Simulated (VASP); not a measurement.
# Cs (Fm-3m) in VASP: further runs, part 2 of 2

VASP 6.6.1. The steps go on from the part before.

## (5) Single point, LDA

This run uses another cell than the first one, of 95.96 Å³/atom.

The input, INCAR:

```
PREC     = Accurate       # precision mode
ENCUT    = 500            # plane-wave cutoff, eV
EDIFF    = 1E-6           # SCF threshold, eV
ISMEAR   = -1             # smearing method
SIGMA    = 0.1            # smearing width, eV
LREAL    = False          # projectors in reciprocal space
LASPH    = True           # aspherical terms in the spheres
NELM     = 120            # most SCF steps
ALGO     = Normal         # electronic algorithm
ISIF     = 2              # what is computed and relaxed
LWAVE    = False          # write WAVECAR
LCHARG   = False          # write CHGCAR
GGA      = CA             # functional
NBANDS   = 10             # bands
GGA_COMPAT= False
```

The input, KPOINTS:

```
Automatic mesh
0
Gamma
  10 10 10
```

The input, POSCAR:

```
Cs
1.0
    0.0000000000      3.6337111148      3.6337111148
    3.6337111148      0.0000000000      3.6337111148
    3.6337111148      3.6337111148      0.0000000000
Cs
1
Direct
    0.0000000000      0.0000000000      0.0000000000
```

Potentials or basis: VASP PAW LDA potentials, release 64 (Cs_sv).

The run is started by

```sh
cat potpaw_LDA.64/Cs_sv/POTCAR > POTCAR
mpirun -np 1 vasp_std > vasp.out
```

OUTCAR:

```text
PREC = Accurate
   ENCUT = 500
   EDIFF = 1E-6
   ISMEAR = -1
   LREAL = False
   LASPH = True
   NELM = 120
   ISIF = 2
   GGA = CA

 ion  position               nearest neighbor table
   1  0.000  0.000  0.000-

  LATTYP: Found a face centered cubic cell.
 ALAT       =     7.2674222296

  Lattice vectors:

 A1 = (   0.0000000000,   3.6337111148,   3.6337111148)
 A2 = (   3.6337111148,   0.0000000000,   3.6337111148)
 A3 = (   3.6337111148,   3.6337111148,   0.0000000000)

Analysis of symmetry for initial positions (statically):
=====================================================================
 Subroutine PRICEL returns:
 Original cell was already a primitive cell.

 Routine SETGRP: Setting up the symmetry group for a
 face centered cubic supercell.

 Subroutine GETGRP returns: Found 48 space group operations
 (whereof 48 operations were pure point group operations)
 out of a pool of 48 trial point group operations.

The static configuration has the point symmetry O_h .

Analysis of symmetry for dynamics (positions and initial velocities):
=====================================================================
 Subroutine PRICEL returns:
 Original cell was already a primitive cell.

 Routine SETGRP: Setting up the symmetry group for a
 face centered cubic supercell.

 Subroutine GETGRP returns: Found 48 space group operations
 (whereof 48 operations were pure point group operations)
 out of a pool of 48 trial point group operations.

The dynamic configuration has the point symmetry O_h .

 Subroutine INISYM returns: Found 48 space group operations
 (whereof 48 operations are pure point group operations),
 and found     1 'primitive' translations

----------------------------------------------------------------------------------------

                                     Primitive cell

  volume of cell :      95.9580
[... 109 lines left out ...]
  Fermi-wavevector in a.u.,A,eV,Ry     =   0.743810  1.405597  7.527466  0.553253
  Thomas-Fermi vector in A             =   1.839013
   LORBIT       =      0    0 simple, 1 ext, 2 COOP (PROOUT), +10 PAW based schemes
   GGA     = CA    functional components
   LHFCALC =     F    Hartree Fock is set to
   AEXX    =    0.0000 exact exchange contribution
   IVDW    =     0    specifies the selected vdW correction
   LEPSILON=     F    determine dielectric tensor
   LRPA    =     F    only Hartree local field effects (RPA)
 non-spin polarized calculation
  energy-cutoff  :      500.00
  volume of cell :       95.96
 maximum number of plane-waves:      2454
 NGX is ok and might be reduce to    40

 number of electron       9.0000000 magnetization

 Free energy of the ion-electron system (eV)
  ---------------------------------------------------
  ext. energy  EPLUGINS =         0.00000000
  ---------------------------------------------------
  free energy    TOTEN  =        -1.01364936 eV

  energy without entropy =       -0.97117048  energy(sigma->0) =       -0.99240992

 E-fermi :   0.7637     XC(G=0):  -6.0275

 val. band max:        0.7418971230   @ k =   0.4000   0.4000   0.0000
 cond. band min:       0.8210126370   @ k =   0.5000   0.3000   0.1000
 fundamental gap:      0.0791155140
 Fermi energy:         0.7636680161

 k-point     1 :       0.0000    0.0000    0.0000
  band No.  band energies     occupation
      1     -22.9485      2.00000
      2      -9.6459      2.00000
      3      -9.6459      2.00000
      4      -9.6459      2.00000
      5      -1.0979      2.00000
      6       3.2609      0.00000
      7       3.2609      0.00000
      8       3.2609      0.00000
      9       4.5328      0.00000
     10       4.5328      0.00000
[... 287 lines left out ...]
 k-point    24 :       0.4000    0.3000    0.0000
  band No.  band energies     occupation
      1     -22.9329      2.00000
      2      -9.8415      2.00000
      3      -9.7246      2.00000
      4      -9.7164      2.00000
      5       0.5766      1.73302
      6       1.9012      0.00002
      7       2.4868      0.00000
      8       4.1769      0.00000
      9       4.4507      0.00000
     10       5.4062      0.00000

 [... further k-points ...]

------------------------ aborting loop because EDIFF is reached ----------------------------------------

  FORCE on cell =-STRESS in cart. coord.  units (eV):
  Direction    XX          YY          ZZ          XY          YZ          ZX
  --------------------------------------------------------------------------------------
  -------------------------------------------------------------------------------------
  Total       -0.0025646     -0.0025646     -0.0025646      0.0000000      0.0000000      0.0000000
  in kB       -0.0428209     -0.0428209     -0.0428209      0.0000000      0.0000000      0.0000000
  external PRESSURE =      -0.0428209 kB  Pullay stress =       0.0000000 kB

 VOLUME and BASIS-vectors are now :
 -----------------------------------------------------------------------------
  energy-cutoff  :      500.00
  volume of cell :       95.96
      direct lattice vectors                 reciprocal lattice vectors
     0.000000000  3.633711115  3.633711115    -0.137600372  0.137600372  0.137600372
     3.633711115  0.000000000  3.633711115     0.137600372 -0.137600372  0.137600372
     3.633711115  3.633711115  0.000000000     0.137600372  0.137600372 -0.137600372

 POSITION                                       TOTAL-FORCE (eV/Angst)
 -----------------------------------------------------------------------------------
      0.00000      0.00000      0.00000         0.000000      0.000000     -0.000000
 -----------------------------------------------------------------------------------
    total drift:                               -0.000000     -0.000000     -0.000000

  FREE ENERGIE OF THE ION-ELECTRON SYSTEM (eV)
  ---------------------------------------------------
  free  energy   TOTEN  =        -1.0136493553 eV

  energy  without entropy=       -0.9711704806  energy(sigma->0) =       -0.99240992
```

Run time: 18 s. Hardware: 1 thread of Intel Xeon 8481C, shared host; peak memory 0.21 GiB.

Results:

```
Free energy            : -1.0136 eV
Pressure               : 0.0 GPa
Band gap on the k mesh : zero (an odd number of electrons rules out a gap without spin polarisation)
```

Caveat: spin-orbit coupling is left out, which moves the levels of the heavy elements.

## (6) The runs side by side

| task | cell | gap on the mesh (eV) | pressure (GPa) |
| --- | --- | --- | --- |
| single point | a = 3.938 Å, angles 60.0°, 1 atom | none | 4.6 |
| relaxation of cell and atoms | relaxed from a = 5.139 Å, angles 60.0°, 1 atom | none | 0.0 |
| single point | a = 3.786 Å, angles 60.0°, 1 atom | none | 5.6 |
| single point | a = 5.139 Å, angles 60.0°, 1 atom | none | 0.0 |

Alike in all rows: level LDA; potentials or basis VASP PAW LDA potentials, release 64 (Cs_sv); no spin polarisation; k mesh 10 × 10 × 10; cutoff (eV) 500; smearing fermi-dirac 0.1 eV.

Caveats: spin-orbit coupling is left out, which moves the levels of the heavy elements; the cell stands under pressure (at least some runs).

Total energies depend on the potentials used, so only differences within one code and one set of settings carry meaning.

The gap in the log of VASP goes by the Fermi energy; the results here count the filled bands.